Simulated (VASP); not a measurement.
Input of a VASP 6.6.1 run:

INCAR

```
SYSTEM = Ti3Sn
PREC = Accurate ; ENCUT = 520
EDIFF = 1E-6 ; ISMEAR = -1
SIGMA = 0.05 ; LREAL = .FALSE.
LASPH = .TRUE. ; NELM = 60
ALGO = Normal ; ISIF = 2
LWAVE = .FALSE. ; LCHARG = .FALSE.
GGA = CA ; NBANDS = 33
```

Contents of KPOINTS:

```
regular mesh
0
G
  4 4 4
  0 0 0
```

File POSCAR:

```
Ti3Sn
1.0
    4.1569290000      0.0000000000      0.0000000000
    0.0000000000      4.1569290000      0.0000000000
    0.0000000000      0.0000000000      4.1569290000
Ti Sn
3 1
Direct
    0.4946564312      0.5105892223      0.0055018503
    0.4876799478     -0.0354036021      0.5151768633
    0.0159014528      0.4832398470      0.5234386688
   -0.0068882007      0.0307875717      0.0126679515
```

Potentials or basis: VASP PAW LDA potentials, release 64 (Ti_sv, Sn_d).

The run is started by

```sh
$ cat potpaw_LDA.64/Ti_sv/POTCAR potpaw_LDA.64/Sn_d/POTCAR > POTCAR
$ mpirun -np 1 vasp_std > vasp.out
```

**Question.** Estimate the pressure.

**Answer.** -6.3 GPa.

**Question.** Estimate the band gap on the k mesh.

**Answer.** Zero (bands 25 and 26 overlap by 0.71 eV).

Forces on the atoms (eV/Å):
```
Ti   0.006 -0.239  0.205
Ti   0.307  0.748 -0.016
Ti  -0.379  0.823 -0.361
Sn   0.066 -1.332  0.172
```

Caveat: the k points lie up to 0.38 Å⁻¹ apart, too coarse for converged energies and pressures of a metal; spin-orbit coupling is left out, which moves the levels of the heavy elements; forces of over 1 eV/Å act on the atoms, so gaps and moduli don't describe the material at rest.

Cost: the LDA single point behind this (4 atoms in its input) took 2.1 min of wall time on one MPI rank of Intel Xeon 8259CL. The host was shared, so the time is rough.
